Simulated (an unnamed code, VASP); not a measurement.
**Cd4S3: VASP beside the unnamed code**

```
Cd S
1.0
     4.16343   -0.00464   -0.28787
    -2.08858    3.61235    0.01649
    -0.86360   -0.44583   13.25715
Cd S
4 3
Direct
  0.06687 0.03287 0.55136
  0.54363 0.76468 0.81573
  0.25693 0.63442 0.29039
  0.71149 0.85443 0.02564
  0.36265 0.68250 0.48376
  0.17314 0.08126 0.74501
  0.88530 0.94985 0.22171
```

Change from the starting cell: cell x1, atoms moved at random (sigma 0.05 Å) and cell strained at random (1.5 %), then relaxed without symmetry.

Alike in both runs: functional PBE; k mesh 6 × 6 × 2; occupations gaussian, width 0.2 eV; no spin polarisation.

The unnamed code relaxed the structure, and its values are those at the end. VASP's run is a single point on that final structure, the one shown.

```csv
,VASP,unnamed code
version,VASP 6.6.1,unnamed code
potentials or method,"VASP PAW PBE potentials, release 64 (Cd, S)","scalar-relativistic, plane waves, PAW"
plane-wave cutoff (eV),520,420
valence electrons in the cell,66,98
```

VASP gave:

- gap on the k mesh at the Fermi level (eV): 0.79
- least direct gap on the mesh (eV): 0.93
- pressure (GPa): 0.3

**Question.** What did the unnamed code give for the same quantities?

**Answer.** gap on the k mesh at the Fermi level (eV): 0.79; least direct gap on the mesh (eV): 0.93; pressure (GPa): 0.0.

With one functional, cell and mesh, what is left measures potentials, basis and numerics. VASP's potentials hold 66 valence electrons a cell and the unnamed code's 98, so a difference there can come from the potentials and not from the codes.

Time and hardware:

- unnamed code: 8.3 min of wall time on 1 thread of an Arm Neoverse V2, started by `dft run input.yaml --threads 1 --pin off --max-ram 2560MiB --backend cpu --events-out ev --progress --plain --runs-dir out`.

Each time is that of a single run on a shared host, so it is rough. The unnamed code's time covers its whole relaxation, of 16 steps. The unnamed code was a development build. These times show the scale of the cost.
